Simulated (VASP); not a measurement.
# LiNbO3 (R3c) in VASP: further runs, part 2 of 2

VASP 6.6.1. The steps go on from the part before.

### 5 Single point, PBEsol (atoms moved along the polar distortion)

File INCAR:

```
PREC = Accurate
ENCUT = 750
EDIFF = 1E-6
ISMEAR = 0
SIGMA = 0.01
LREAL = False
LASPH = True
NELM = 120
ALGO = Normal
ISIF = 2
LWAVE = False
LCHARG = True
GGA = PS
LELF = True
LVHAR = True
NBANDS = 45
GGA_COMPAT = False
```

File KPOINTS:

```
regular mesh
0
Gamma
  6 6 6
```

File POSCAR:

```
LiNbO3
1.0
    2.5670908801      1.4821106090      4.6088339257
   -2.5670908801      1.4821106090      4.6088339257
    0.0000000000     -2.9642212230      4.6088339241
Li Nb O
2 2 6
Direct
    0.7144609421      0.7144609421      0.7144609421
    0.2144609421      0.2144609421      0.2144609421
    0.9871149390      0.9871149390      0.9871149390
    0.4871149390      0.4871149390      0.4871149390
    0.2788448398      0.6381925561      0.9095717230
    0.6381925561      0.9095717230      0.2788448398
    0.9095717230      0.2788448398      0.6381925561
    0.4095717230      0.1381925561      0.7788448398
    0.7788448398      0.4095717230      0.1381925561
    0.1381925561      0.7788448398      0.4095717230
```

Potentials or basis: VASP PAW PBE potentials, release 64 (Li_sv, Nb_sv, O).

Run with:

```sh
cat potpaw_PBE.64/Li_sv/POTCAR potpaw_PBE.64/Nb_sv/POTCAR potpaw_PBE.64/O/POTCAR > POTCAR
mpirun -np 1 vasp_std > vasp.out
```

OUTCAR:

```text
PREC = Accurate
   ENCUT = 750
   EDIFF = 1E-6
   ISMEAR = 0
   LREAL = False
   LASPH = True
   NELM = 120
   ISIF = 2
   GGA = PS

 ion  position               nearest neighbor table
   1  0.714  0.714  0.714-   8 2.05  10 2.05   9 2.05   7 2.18   5 2.18   6 2.18
   2  0.214  0.214  0.214-   6 2.05   5 2.05   7 2.05   9 2.18  10 2.18   8 2.18
   3  0.987  0.987  0.987-   5 1.76   6 1.76   7 1.76   9 2.34   8 2.34  10 2.34
   4  0.487  0.487  0.487-  10 1.76   8 1.76   9 1.76   7 2.34   6 2.34   5 2.34
   5  0.279  0.638  0.910-   3 1.76   2 2.05   1 2.18   4 2.34
   6  0.638  0.910  0.279-   3 1.76   2 2.05   1 2.18   4 2.34
   7  0.910  0.279  0.638-   3 1.76   2 2.05   1 2.18   4 2.34
   8  0.410  0.138  0.779-   4 1.76   1 2.05   2 2.18   3 2.34
   9  0.779  0.410  0.138-   4 1.76   1 2.05   2 2.18   3 2.34
  10  0.138  0.779  0.410-   4 1.76   1 2.05   2 2.18   3 2.34

  LATTYP: Found a trigonal (rhomboedric) cell.
 ALAT       =     5.4797771486
 COS(alpha) =     0.5610786671

[... 207 lines left out ...]
  band No.  band energies     occupation
      1     -50.0269      2.00000
      2     -50.0114      2.00000
      3     -38.2088      2.00000
      4     -38.2056      2.00000
      5     -26.7196      2.00000
      6     -26.7196      2.00000
[... 1141 lines left out ...]
     44      12.5749      0.00000
     45      13.8111      0.00000

 [... further k-points ...]

------------------------ aborting loop because EDIFF is reached ----------------------------------------

  FORCE on cell =-STRESS in cart. coord.  units (eV):
  Direction    XX          YY          ZZ          XY          YZ          ZX
  --------------------------------------------------------------------------------------
  -------------------------------------------------------------------------------------
  Total       10.9903997     10.9903997      3.2044808      0.0000000      0.0000000      0.0000000
  in kB      167.3631732    167.3631732     48.7982319      0.0000000      0.0000000      0.0000000
  external PRESSURE =     127.8415261 kB  Pullay stress =       0.0000000 kB

 VOLUME and BASIS-vectors are now :
 -----------------------------------------------------------------------------
  energy-cutoff  :      750.00
  volume of cell :      105.21
      direct lattice vectors                 reciprocal lattice vectors
     2.567090880  1.482110609  4.608833926     0.194773003  0.112452246  0.072324874
    -2.567090880  1.482110609  4.608833926    -0.194773003  0.112452246  0.072324874
     0.000000000 -2.964221223  4.608833924     0.000000000 -0.224904492  0.072324874

 POSITION                                       TOTAL-FORCE (eV/Angst)
 -----------------------------------------------------------------------------------
      0.00000     -0.00000      9.87850        -0.000000      0.000000     -0.020867
      0.00000     -0.00000      2.96524        -0.000000      0.000000     -0.020867
      0.00000     -0.00000     13.64835        -0.000000     -0.000000      4.825136
      0.00000     -0.00000      6.73510        -0.000000     -0.000000      4.825136
     -0.92248     -1.33702      8.41854         2.636990      0.517096     -1.601423
     -0.69665      1.46740      8.41854        -0.870677     -2.542249     -1.601423
      1.61913     -0.13038      8.41854        -1.766314      2.025153     -1.601423
      0.69665     -1.49682      6.11412         0.870677     -2.542249     -1.601423
      0.94796      1.35173      6.11412         1.766314      2.025153     -1.601423
     -1.64461      0.14509      6.11412        -2.636990      0.517096     -1.601423
 -----------------------------------------------------------------------------------
    total drift:                               -0.000000     -0.000000      0.000795

  FREE ENERGIE OF THE ION-ELECTRON SYSTEM (eV)
  ---------------------------------------------------
  free  energy   TOTEN  =       -82.1842810412 eV

  energy  without entropy=      -82.1842810412  energy(sigma->0) =      -82.18428104
```

stdout:

```text
POSCAR found type information on POSCAR LiNbO
 POSCAR found :  3 types and      10 ions
 scaLAPACK will be used
 -----------------------------------------------------------------------------
|                                                                             |
|                                                                             |
|     You enforced a specific xc type in the INCAR file but a different       |
|     I HOPE YOU KNOW WHAT YOU ARE DOING!                                     |
|                                                                             |
 -----------------------------------------------------------------------------

 LDA part: xc-table for (Slater+PW92), standard interpolation
 POSCAR, INCAR and KPOINTS ok, starting setup
 FFT: planning ... GRIDC
 FFT: planning ... GRID_SOFT
 FFT: planning ... GRID
 WAVECAR not read
 entering main loop
```

Run time: 6.9 min. Hardware: 1 thread of Oxide Virtual Turin-like, shared host; peak memory 0.42 GiB.

Results:

| Property | Result |
| --- | --- |
| Free energy | -82.1843 eV |
| Pressure | 12.8 GPa |
| Largest force | 4.825 eV/Å |
| Band gap on the k mesh | 4.56 eV (least direct gap 4.57 eV) |

Forces on the atoms (eV/Å):
```
Li   0.000  0.000 -0.021
Li   0.000  0.000 -0.021
Nb   0.000  0.000  4.825
Nb   0.000  0.000  4.825
O    2.637  0.517 -1.601
O   -0.871 -2.542 -1.601
O   -1.766  2.025 -1.601
O    0.871 -2.542 -1.601
O    1.766  2.025 -1.601
O   -2.637  0.517 -1.601
```

Caveat: the cell differs from its parent crystal (atoms moved along the polar distortion); the stress differs along the axes, from 5 to 17 GPa; the PAW data sets were made with another functional, which shifts forces and pressure a little.

### 6 Summary

```csv
cell,smearing,gap on the mesh (eV),pressure (GPa),largest force (eV/Å)
"a = 5.480 Å, angles 55.9°, 10 atoms, atomic positions A",gaussian 0.02 eV,3.52,-0.4,0.04
"a = 5.480 Å, angles 55.9°, 10 atoms, atomic positions A",gaussian 0.01 eV,3.52,-0.4,0.04
"a = 5.480 Å, angles 55.9°, 10 atoms, atomic positions B",gaussian 0.01 eV,4.10,4.5,2.11
"a = 5.480 Å, angles 55.9°, 10 atoms, atomic positions C",gaussian 0.01 eV,4.56,12.8,4.83
```

Alike in all rows: task single point; level PBEsol; potentials or basis VASP PAW PBE potentials, release 64 (Li_sv, Nb_sv, O); no spin polarisation; k mesh 6 × 6 × 6; cutoff (eV) 750.

Caveats: the PAW data sets were made with another functional, which shifts forces and pressure a little; the cell stands under pressure (at least some runs); the stress differs along the axes, from 5 to 17 GPa (at least some runs).

Total energies depend on the potentials used, so only differences within one code and one set of settings carry meaning.
